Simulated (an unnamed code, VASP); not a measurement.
# One calculation of AlInAsP, two programs

```
CELL_PARAMETERS angstrom
4.05010 0.00000 0.00000
0.00000 4.05010 0.00000
0.00000 0.00000 23.76391
ATOMIC_POSITIONS crystal
Al 0.00000 0.00000 0.99729
Al 0.50000 0.50000 0.11724
Al 0.00000 0.00000 0.23738
Al 0.50000 0.50000 0.35762
As 0.00000 0.50000 0.05727
As 0.50000 0.00000 0.17734
As 0.00000 0.50000 0.29749
As 0.50000 0.00000 0.41671
In 0.00000 0.00000 0.48684
In 0.50000 0.50000 0.61690
In 0.00000 0.00000 0.74693
In 0.50000 0.50000 0.87688
P 0.00000 0.50000 0.55183
P 0.50000 0.00000 0.68194
P 0.00000 0.50000 0.81196
P 0.50000 0.00000 0.94272
```

Alike in both runs: functional PBE; k mesh 6 × 6 × 1; occupations gaussian, width 0.03 eV; no spin polarisation.

The unnamed code relaxed the structure, and its values are those at the end. VASP's run is a single point on that final structure, the one shown.

|  | VASP | unnamed code |
| --- | --- | --- |
| version | VASP 6.6.1 | unnamed code |
| potentials or method | VASP PAW PBE potentials, release 64 (Al, As, In_d, P), cutoff 400 eV | scalar-relativistic, plane waves, PAW |
| valence electrons in the cell | 104 | 144 |

```tsv
	VASP	unnamed code	unnamed code less VASP
gap on the k mesh at the Fermi level (eV)	0.91	0.92	+0.001
least direct gap on the mesh (eV)	0.91	0.92	+0.001
rms of the force components (eV/Å)	0.004	0.002	-0.0021
```

VASP's potentials hold 104 valence electrons a cell and the unnamed code's 144, so a difference there can come from the potentials and not from the codes.

How long it took:

- unnamed code: 90 s of wall time on 4 threads of an AMD EPYC 7R43 (Zen 3), started by `dft run input.yaml --threads 4 --pin off --max-ram 10240MiB --backend cpu --events-out ev --progress --plain --runs-dir out`.

Each run was timed once on a shared host, so it is rough. The unnamed code's time covers its whole relaxation, of 5 steps. The unnamed code was a development build.
